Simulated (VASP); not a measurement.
# Cd4SeS3 (P4/mmm) in VASP: notebook

Cd4SeS3 is run at these levels: PBE; tasks: single point, relaxation of cell and atoms.

Program: VASP 6.6.1. These are calculated values, not measurements. Logs are shortened: lines on timing, memory, paths and dates and some standing lists are left out, and cuts for length are marked.

## (1) The cell of the first run

It takes space group P4/mmm (No. 123, tetragonal). The conventional cell has a = 7.072 Å, b = 7.072 Å, c = 5.432 Å, α = 90.00°, β = 90.00°, γ = 90.00°. Cd (site symmetry m2m) has 3 Cd at 2.60 to 3.16 Å and 2 S at 2.70 Å within 3.4 Å. Within 3.6 Å of Se (site symmetry 4/mmm) lie 2 S at 2.72 Å. S (site symmetry 4mm) has 2 S at 2.42 to 3.01 Å and 4 Cd at 2.70 Å within 3.2 Å. S (site symmetry 4/mmm) has 2 Se at 2.72 Å within 3.6 Å.

The cell was generated, and may not be a known phase.

## (2) Single point, PBE

The input, INCAR:

```
SYSTEM = Cd4SeS3
ALGO = Normal
EDIFF = 1E-6
ENCUT = 500
GGA = PE
GGA_COMPAT = .FALSE.
ISIF = 2
ISMEAR = 0
LASPH = .TRUE.
LCHARG = .FALSE.
LREAL = .FALSE.
LWAVE = .FALSE.
NBANDS = 46
NELM = 120
PREC = Accurate
SIGMA = 0.15
```

The input, KPOINTS:

```
k-points
0
G
  2 2 2
  0 0 0
```

The input, POSCAR:

```
Cd4SeS3
1.0
    7.0723867116      0.0000000000      0.0000000000
    0.0000000000      7.0723867116      0.0000000000
    0.0000000000      0.0000000000      5.4318887323
Cd Se S
4 1 3
Direct
    0.8162033649      0.5000000000      0.5000000000
    0.1837966351      0.5000000000      0.5000000000
    0.5000000000      0.8162033649      0.5000000000
    0.5000000000      0.1837966351      0.5000000000
    0.0000000000      0.0000000000      0.0000000000
    0.5000000000      0.5000000000      0.2226983249
    0.5000000000      0.5000000000      0.7773016751
    0.0000000000      0.0000000000      0.5000000000
```

Potentials or basis: VASP PAW PBE potentials, release 64 (Cd, Se, S).

The run is started by

```bash
cat potpaw_PBE.64/Cd/POTCAR potpaw_PBE.64/Se/POTCAR potpaw_PBE.64/S/POTCAR > POTCAR
mpirun -np 1 vasp_std > vasp.out
```

OUTCAR:

```text
SYSTEM = Cd4SeS3
   EDIFF = 1E-6
   ENCUT = 500
   GGA = PE
   ISIF = 2
   ISMEAR = 0
   LASPH = .TRUE.
   LREAL = .FALSE.
   NELM = 120
   PREC = Accurate

 ion  position               nearest neighbor table
   1  0.816  0.500  0.500-   2 2.60   6 2.70   7 2.70   3 3.16   4 3.16
   2  0.184  0.500  0.500-   1 2.60   6 2.70   7 2.70   3 3.16   4 3.16
   3  0.500  0.816  0.500-   4 2.60   6 2.70   7 2.70   2 3.16   1 3.16
   4  0.500  0.184  0.500-   3 2.60   6 2.70   7 2.70   2 3.16   1 3.16
   5  0.000  0.000  0.000-   8 2.72   8 2.72
   6  0.500  0.500  0.223-   7 2.42   2 2.70   3 2.70   4 2.70   1 2.70
   7  0.500  0.500  0.777-   6 2.42   2 2.70   3 2.70   4 2.70   1 2.70
   8  0.000  0.000  0.500-   5 2.72   5 2.72

  LATTYP: Found a simple tetragonal cell.
 ALAT       =     7.0723867116
 C/A-ratio  =     0.7680418158

  Lattice vectors:

 A1 = (   7.0723867116,   0.0000000000,   0.0000000000)
 A2 = (   0.0000000000,   7.0723867116,   0.0000000000)
 A3 = (   0.0000000000,   0.0000000000,   5.4318887323)

Analysis of symmetry for initial positions (statically):
=====================================================================
 Subroutine PRICEL returns:
 Original cell was already a primitive cell.

 Routine SETGRP: Setting up the symmetry group for a
 simple tetragonal supercell.

 Subroutine GETGRP returns: Found 16 space group operations
 (whereof 16 operations were pure point group operations)
 out of a pool of 16 trial point group operations.

The static configuration has the point symmetry D_4h.

Analysis of symmetry for dynamics (positions and initial velocities):
=====================================================================
 Subroutine PRICEL returns:
 Original cell was already a primitive cell.

 Routine SETGRP: Setting up the symmetry group for a
 simple tetragonal supercell.

 Subroutine GETGRP returns: Found 16 space group operations
 (whereof 16 operations were pure point group operations)
 out of a pool of 16 trial point group operations.

The dynamic configuration has the point symmetry D_4h.

 Subroutine INISYM returns: Found 16 space group operations
 (whereof 16 operations are pure point group operations),
 and found     1 'primitive' translations

----------------------------------------------------------------------------------------

                                     Primitive cell

  volume of cell :     271.6958

  direct lattice vectors                    reciprocal lattice vectors
     7.072386712  0.000000000  0.000000000     0.141394983  0.000000000  0.000000000
     0.000000000  7.072386712  0.000000000     0.000000000  0.141394983  0.000000000
     0.000000000  0.000000000  5.431888732     0.000000000  0.000000000  0.184098027

  length of vectors
     7.072386712  7.072386712  5.431888732     0.141394983  0.141394983  0.184098027

  position of ions in fractional coordinates (direct lattice)
     0.816203365  0.500000000  0.500000000
     0.183796635  0.500000000  0.500000000
     0.500000000  0.816203365  0.500000000
     0.500000000  0.183796635  0.500000000
     0.000000000  0.000000000  0.000000000
     0.500000000  0.500000000  0.222698325
     0.500000000  0.500000000  0.777301675
     0.000000000  0.000000000  0.500000000

  ion indices of the primitive-cell ions
   primitive index   ion index
                 1           1
                 2           2
                 3           3
                 4           4
                 5           5
                 6           6
                 7           7
                 8           8

----------------------------------------------------------------------------------------

 KPOINTS: k-points

Automatic generation of k-mesh.
 Grid dimensions read from file:
 generate k-points for:    2    2    2

 Generating k-lattice:

  Cartesian coordinates                     Fractional coordinates (reciprocal lattice)
     0.070697492  0.000000000  0.000000000     0.500000000  0.000000000  0.000000000
     0.000000000  0.070697492  0.000000000     0.000000000  0.500000000  0.000000000
     0.000000000  0.000000000  0.092049014     0.000000000  0.000000000  0.500000000

  Length of vectors
     0.070697492  0.070697492  0.092049014

  Shift w.r.t. Gamma in fractional coordinates (k-lattice)
     0.000000000  0.000000000  0.000000000

 Subroutine IBZKPT returns following result:
 ===========================================

 Found      6 irreducible k-points:

 Following reciprocal coordinates:
            Coordinates               Weight
  0.000000  0.000000  0.000000      1.000000
  0.500000  0.000000  0.000000      2.000000
  0.500000  0.500000  0.000000      1.000000
  0.000000  0.000000  0.500000      1.000000
  0.500000  0.000000  0.500000      2.000000
  0.500000  0.500000  0.500000      1.000000
   k-points           NKPTS =      6   k-points in BZ     NKDIM =      6   number of bands    NBANDS=     46
   number of dos      NEDOS =    301   number of ions     NIONS =      8
   total plane-waves  NPLWV = 116640
   dimension x,y,z NGX =    54 NGY =   54 NGZ =   40
   dimension x,y,z NGXF=   108 NGYF=  108 NGZF=   80
   ions per type =               4   1   3
   NGX,Y,Z   is equivalent  to a cutoff of  12.69, 12.69, 12.24 a.u.
   NGXF,Y,Z  is equivalent  to a cutoff of  25.39, 25.39, 24.48 a.u.
 SYSTEM =  Cd4SeS3
   PREC   = accura    normal or accurate (medium, high low for compatibility)
   ISTART =      0    job   : 0-new  1-cont  2-samecut
   ICHARG =      2    charge: 1-file 2-atom 10-const
   ISPIN  =      1    spin polarized calculation?
   LNONCOLLINEAR =      F non collinear calculations
   LSORBIT =      F    spin-orbit coupling
   LASPH  =      T    aspherical Exc in radial PAW
   ENCUT  =  500.0 eV  36.75 Ry    6.06 a.u.  12.89 12.89  9.90*2*pi/ulx,y,z
   NELM   =    120;   NELMIN=  2; NELMDL= -5     # of ELM steps
   EDIFF  = 0.1E-05   stopping-criterion for ELM
   LREAL  =      F    real-space projection
   EDIFFG = 0.1E-04   stopping-criterion for IOM
   NSW    =      0    number of steps for IOM
   IBRION =     -1    ionic relax: 0-MD 1-quasi-New 2-CG
   NFREE  =      0    steps in history (QN), initial steepest desc. (CG)
   ISIF   =      2    stress and relaxation
   ISYM   =      2    0-nonsym 1-usesym 2-fastsym
   POTIM  = 0.5000    time-step for ionic-motion
   TEBEG  =    0.0;   TEEND  =   0.0 temperature during run
   PSTRESS=    0.0 pullay stress
   NELECT =      72.0000    total number of electrons
   NUPDOWN=      -1.0000    fix difference up-down
   EMIN   =  10.00;   EMAX   =-10.00  energy-range for DOS
   EFERMI =   0.00;   METHOD = LEGACY
   ISMEAR =     0;   SIGMA  =   0.15  broadening in eV -4-tet -1-fermi 0-gaus
   EFERMI_NEDOS =   21; number of points for ismear=-14 and -15
   IALGO  =     38    algorithm
   IMIX   =      4    mixing-type and parameters
     AMIX     =   0.40;   BMIX     =  1.00
     AMIX_MAG =   1.60;   BMIX_MAG =  1.00
  volume/ion in A,a.u.               =      33.96       229.19
  Fermi-wavevector in a.u.,A,eV,Ry     =   1.051537  1.987117 15.044381  1.105731
  Thomas-Fermi vector in A             =   2.186584
   LORBIT       =      0    0 simple, 1 ext, 2 COOP (PROOUT), +10 PAW based schemes
   GGA     = PE    functional components
   LHFCALC =     F    Hartree Fock is set to
   AEXX    =    0.0000 exact exchange contribution
   IVDW    =     0    specifies the selected vdW correction
   LEPSILON=     F    determine dielectric tensor
   LRPA    =     F    only Hartree local field effects (RPA)
 non-spin polarized calculation
 Gauss-broadening in eV      SIGMA  =   0.15
  energy-cutoff  :      500.00
  volume of cell :      271.70
 maximum number of plane-waves:      6908
 NGX is ok and might be reduce to    54

 number of electron      72.0000001 magnetization

 Free energy of the ion-electron system (eV)
  ---------------------------------------------------
  ext. energy  EPLUGINS =         0.00000000
  ---------------------------------------------------
  free energy    TOTEN  =       -16.71649609 eV

  energy without entropy =      -16.63428259  energy(sigma->0) =      -16.67538934

 E-fermi :   0.4659     XC(G=0):  -7.7772

 val. band max:        0.4125955928   @ k =   0.0000   0.0000   0.5000
 cond. band min:       0.5339981033   @ k =   0.0000   0.0000   0.0000
 fundamental gap:      0.1214025105
 Fermi energy:         0.4659091661

 k-point     1 :       0.0000    0.0000    0.0000
  band No.  band energies     occupation
      1     -13.8897      2.00000
      2     -11.9396      2.00000
      3     -11.4992      2.00000
      4      -9.5438      2.00000
      5      -9.1202      2.00000
      6      -8.6836      2.00000
[... 38 lines left out ...]
     45       5.3627      0.00000
     46       5.3627      0.00000

 k-point     2 :       0.5000    0.0000    0.0000
  band No.  band energies     occupation
      1     -13.8753      2.00000
      2     -11.9378      2.00000
      3     -11.4822      2.00000
      4      -9.5362      2.00000
      5      -8.9626      2.00000
      6      -8.9393      2.00000
[... 38 lines left out ...]
     45       5.2136      0.00000
     46       5.9805      0.00000

 k-point     3 :       0.5000    0.5000    0.0000
  band No.  band energies     occupation
      1     -13.8611      2.00000
      2     -11.9352      2.00000
      3     -11.4648      2.00000
      4      -9.5337      2.00000
      5      -8.9069      2.00000
      6      -8.9069      2.00000
[... 38 lines left out ...]
     45       4.9541      0.00000
     46       5.0245      0.00000

 k-point     4 :       0.0000    0.0000    0.5000
  band No.  band energies     occupation
      1     -13.2111      2.00000
      2     -12.7162      2.00000
      3     -11.1411      2.00000
      4     -10.8640      2.00000
      5      -8.7290      2.00000
      6      -8.6832      2.00000
[... 38 lines left out ...]
     45       5.6419      0.00000
     46       5.8698      0.00000

 k-point     5 :       0.5000    0.0000    0.5000
  band No.  band energies     occupation
      1     -13.2073      2.00000
      2     -12.6813      2.00000
      3     -11.1412      2.00000
      4     -10.8582      2.00000
      5      -8.9363      2.00000
      6      -8.7078      2.00000
[... 38 lines left out ...]
     45       4.8796      0.00000
     46       6.4686      0.00000

 k-point     6 :       0.5000    0.5000    0.5000
  band No.  band energies     occupation
      1     -13.2037      2.00000
      2     -12.6461      2.00000
      3     -11.1411      2.00000
      4     -10.8532      2.00000
      5      -8.9042      2.00000
      6      -8.9042      2.00000
[... 38 lines left out ...]
     45       5.3221      0.00000
     46       5.3506      0.00000

------------------------ aborting loop because EDIFF is reached ----------------------------------------

  FORCE on cell =-STRESS in cart. coord.  units (eV):
  Direction    XX          YY          ZZ          XY          YZ          ZX
  --------------------------------------------------------------------------------------
  -------------------------------------------------------------------------------------
  Total        0.2569204      0.2569204     -0.0286028      0.0000000     -0.0000000     -0.0000000
  in kB        1.5150475      1.5150475     -0.1686694      0.0000000     -0.0000000     -0.0000000
  external PRESSURE =       0.9538085 kB  Pullay stress =       0.0000000 kB

 VOLUME and BASIS-vectors are now :
 -----------------------------------------------------------------------------
  energy-cutoff  :      500.00
  volume of cell :      271.70
      direct lattice vectors                 reciprocal lattice vectors
     7.072386712  0.000000000  0.000000000     0.141394983  0.000000000  0.000000000
     0.000000000  7.072386712  0.000000000     0.000000000  0.141394983  0.000000000
     0.000000000  0.000000000  5.431888732     0.000000000  0.000000000  0.184098027

 POSITION                                       TOTAL-FORCE (eV/Angst)
 -----------------------------------------------------------------------------------
      5.77251      3.53619      2.71594         0.034928      0.000000     -0.000000
      1.29988      3.53619      2.71594        -0.034928     -0.000000     -0.000000
      3.53619      5.77251      2.71594         0.000000      0.034928     -0.000000
      3.53619      1.29988      2.71594        -0.000000     -0.034928     -0.000000
      0.00000      0.00000      0.00000         0.000000      0.000000     -0.000000
      3.53619      3.53619      1.20967         0.000000     -0.000000     -0.047985
      3.53619      3.53619      4.22222        -0.000000     -0.000000      0.047985
      0.00000      0.00000      2.71594         0.000000      0.000000     -0.000000
 -----------------------------------------------------------------------------------
    total drift:                                0.000000     -0.000000      0.000000

  FREE ENERGIE OF THE ION-ELECTRON SYSTEM (eV)
  ---------------------------------------------------
  free  energy   TOTEN  =       -16.7164960865 eV

  energy  without entropy=      -16.6342825892  energy(sigma->0) =      -16.67538934
```

Wall time 95 s (1 thread of Intel Xeon (Emerald Rapids), shared host); peak memory 0.35 GiB.

What came out:

* Free energy: -16.7165 eV
* Pressure: 0.1 GPa
* Largest force: 0.048 eV/Å
* Band gap on the k mesh: zero (bands 36 and 37 overlap by 0.68 eV)

Forces in eV/Å, atoms in the order of the input:
```
Cd   0.035  0.000  0.000
Cd  -0.035  0.000  0.000
Cd   0.000  0.035  0.000
Cd   0.000 -0.035  0.000
Se   0.000  0.000  0.000
S    0.000  0.000 -0.048
S    0.000  0.000  0.048
S    0.000  0.000  0.000
```

Stress tensor (GPa, compression positive):
```
 0.15  0.00  0.00
 0.00  0.15  0.00
 0.00  0.00 -0.02
```

Caveat: the k points lie up to 0.58 Å⁻¹ apart, too coarse for converged energies and pressures of a metal; semilocal functionals underestimate gaps, and a narrow one can read as zero.

(Continued in part 2 of 2.)

The gap in the log of VASP goes by the Fermi energy; the results here count the filled bands.